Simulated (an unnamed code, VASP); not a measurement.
P in VASP and in the unnamed code

```
P
1.0
     4.62750    0.00000    0.00000
     0.00000    3.32479    0.00000
     0.00000    0.00000   27.81958
P
4
Cartesian
  0.4244 0.0000 10.5405
  1.8894 1.6624 10.5405
  2.7381 1.6624 8.4595
  4.2031 0.0000 8.4595
```

Change from the starting cell: uniaxial_y strain +1.0%.

Alike in both runs: task single point; functional PBE; k mesh 6 × 8 × 1; occupations fermi-dirac, width 0.02 eV; no spin polarisation.

|  | VASP | unnamed code |
| --- | --- | --- |
| version | VASP 6.6.1 | unnamed code |
| potentials or method | VASP PAW PBE potentials, release 64 (P) | plane waves, PAW |
| plane-wave cutoff (eV) | 520 | 420 |
| valence electrons in the cell | 20 | 20 |

```csv
,VASP,unnamed code,unnamed code less VASP
gap on the k mesh at the Fermi level (eV),0.98,0.97,-0.016
rms of the force components (eV/Å),0.117,0.144,+0.0268
```

Atom by atom the forces differ by 0.028 eV/Å (rms over components).

Time and hardware:

- unnamed code: 4.2 s of wall time on 2 threads of an AMD EPYC 7R13 (Zen 3), started by `dft run input.yaml --threads 2 --pin off --max-ram 20275MiB --backend cpu --events-out ev --progress --plain --runs-dir out`.

Each run was timed once on a shared host, so it is rough. A time includes anything else that the run computed. The unnamed code was a development build.
